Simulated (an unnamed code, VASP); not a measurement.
## NbGa2: VASP beside the unnamed code

```
Nb Ga
1.0
     2.09927    3.63605    0.00000
    -2.09927    3.63605    0.00000
     0.00000    0.00000    4.01913
Nb Ga
1 2
Direct
  0.00000 0.00000 0.00000
  0.33330 0.33340 0.50000
  0.66660 0.66670 0.50000
```

Alike in both runs: task single point; functional r2SCAN; k mesh 5 × 5 × 5; no spin polarisation.

```csv
,VASP,unnamed code
version,VASP 6.6.1,unnamed code
potentials or method,"VASP PAW PBE potentials, release 64 (Nb_sv, Ga_d)",PAW plane waves
plane-wave cutoff (eV),550,500
occupations,"fermi-dirac, width 0.1 eV",fermi-dirac
valence electrons in the cell,39,39
```

```csv
,VASP,unnamed code,unnamed code less VASP
gap on the k mesh at the Fermi level (eV),none,none,-
pressure (GPa),-17.4,-17.4,+0.01
"traceless stress, the component that is largest in VASP (GPa)",-5.67,-5.60,+0.071
```

VASP's potentials were made for PBE, not for r2SCAN. A gap of «none» marks a metal or a gap that the smearing closes. The unnamed code's warnings: structure snapped to symmetry.

How long it took:

|  | VASP | unnamed code |
| --- | --- | --- |
| wall time | not given | 2.6 s |
| run on | 1 core | 1 thread |
| processor | Intel Xeon (Emerald Rapids) | Intel Xeon 6975P-C (Granite Rapids) |
| launch command | `mpirun -np 1 vasp_std > vasp.out` | `dft run input.yaml --threads 1 --pin off --max-ram 2560MiB --backend cpu --events-out ev --progress --plain --runs-dir out` |

Each run was timed once on a shared host, so it is rough. A time includes anything else that the run computed. The unnamed code was a development build. These times show the scale of the cost.
